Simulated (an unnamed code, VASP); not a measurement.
This is a calculation of GaSb for VASP 6.6.1.

Contents of POSCAR:

```
GaSb
1.0
   -1.5559010000      2.6750030000      2.8933130000
    1.5559010000     -2.6750030000      2.8933130000
    1.5559010000      2.6750030000     -2.8933130000
Sb Ga
1 1
Direct
    0.5000000000      0.5000000000      0.0000000000
    0.0000000000      0.0000000000      0.0000000000
```

Contents of INCAR.step1:

```
SYSTEM = GaSb
PREC = Accurate
ENCUT = 520
EDIFF = 1E-5
ISMEAR = -1
SIGMA = 0.05
LREAL = .FALSE.
LASPH = .TRUE.
NELM = 150
ALGO = Normal
ISIF = 2
LWAVE = .TRUE.
MAGMOM = 0 0 0 0 0 0
LORBIT = 11
LSORBIT = .TRUE.
GGA_COMPAT = .FALSE.
LORBMOM = .TRUE.
GGA = PE
NBANDS = 30
KPAR = 2
```

INCAR.step2

```
SYSTEM = GaSb
PREC = Accurate
ENCUT = 520
EDIFF = 1E-6
ISMEAR = -1
SIGMA = 0.05
LREAL = .FALSE.
LASPH = .TRUE.
NELM = 150
ALGO = Normal
ISIF = 2
LWAVE = .FALSE.
LCHARG = .TRUE.
MAGMOM = 0 0 0 0 0 0
LORBIT = 11
LSORBIT = .TRUE.
GGA_COMPAT = .FALSE.
LORBMOM = .TRUE.
GGA = PE
LHFCALC = .TRUE.
HFSCREEN = 0.2079
PRECFOCK = Normal
LVHAR = .TRUE.
ISTART = 1
NBANDS = 30
KPAR = 2
```

KPOINTS

```
Automatic mesh
0
G
  4 4 4
  0 0 0
```

Potentials or basis: VASP PAW PBE potentials, release 64 (Sb, Ga_d).

Launch:

```sh
$ cat potpaw_PBE.64/Sb/POTCAR potpaw_PBE.64/Ga_d/POTCAR > POTCAR
$ cp INCAR.step1 INCAR
$ mpirun -np 2 vasp_ncl > vasp.out
$ cp INCAR.step2 INCAR
$ mpirun -np 2 vasp_ncl > vasp.out
```

Problem. Translate it to the unnamed code. Potentials there: unnamed-code PAW.

Solution. As run (the cutoff follows the program's own potentials):

The input input.yaml:

```yaml
crystal:
  lattice:
    - [-1.555901, 2.675003, 2.893313]
    - [1.555901, -2.675003, 2.893313]
    - [1.555901, 2.675003, -2.893313]
  atoms:
    - { symbol: Sb, position: [0.5, 0.5, 0.0] }
    - { symbol: Ga, position: [0.0, 0.0, 0.0] }
hamiltonian:
  xc: hse06
  pseudopotentials: { kind: paw_fr }
magnetization:
  noncollinear: true
  spin_orbit: true
kpoints:
  mp_grid: { grid: [4, 4, 4] }
scf:
  occupations: { method: fermi_dirac, width: 0.05 }
output:
  forces: true
  stress: true
  eigenvalues: true
```

Potentials or basis: unnamed-code PAW.

Launch:

```sh
$ dft run input.yaml --threads 2 --pin off --max-ram 5632MiB --backend cpu --events-out ev --progress --plain --runs-dir out
```

Both were run:

|  | VASP | unnamed code | unnamed code less VASP |
| --- | --- | --- | --- |
| pressure (GPa) | -3.7 | -3.1 | +0.56 |
| traceless stress, the component that is largest in VASP (GPa) | 5.97 | 6.00 | +0.030 |

With one functional, cell and mesh, what is left measures potentials, basis and numerics. VASP's potentials hold 18 valence electrons a cell and the unnamed code's 28, so a difference there can come from the potentials and not from the codes.

The k mesh is coarse, so the values compare programs but aren't converged.

Run times:

|  | VASP | unnamed code |
| --- | --- | --- |
| wall time | not given | 61 s |
| run on | 2 cores (one MPI rank each) | 2 threads |
| processor | Intel Xeon Platinum 8259CL (Skylake/Cascade Lake) | AMD EPYC 7R13 (Zen 3) |
| GPUs | none | 1 NVIDIA H100 GPU |
| launch command | `mpirun -np 2 vasp_ncl > vasp.out` | not recorded |

Each run was timed once on a shared host, so it is rough. A run may also have computed things that aren't shown. The unnamed code was a development build. These times show the scale of the cost.
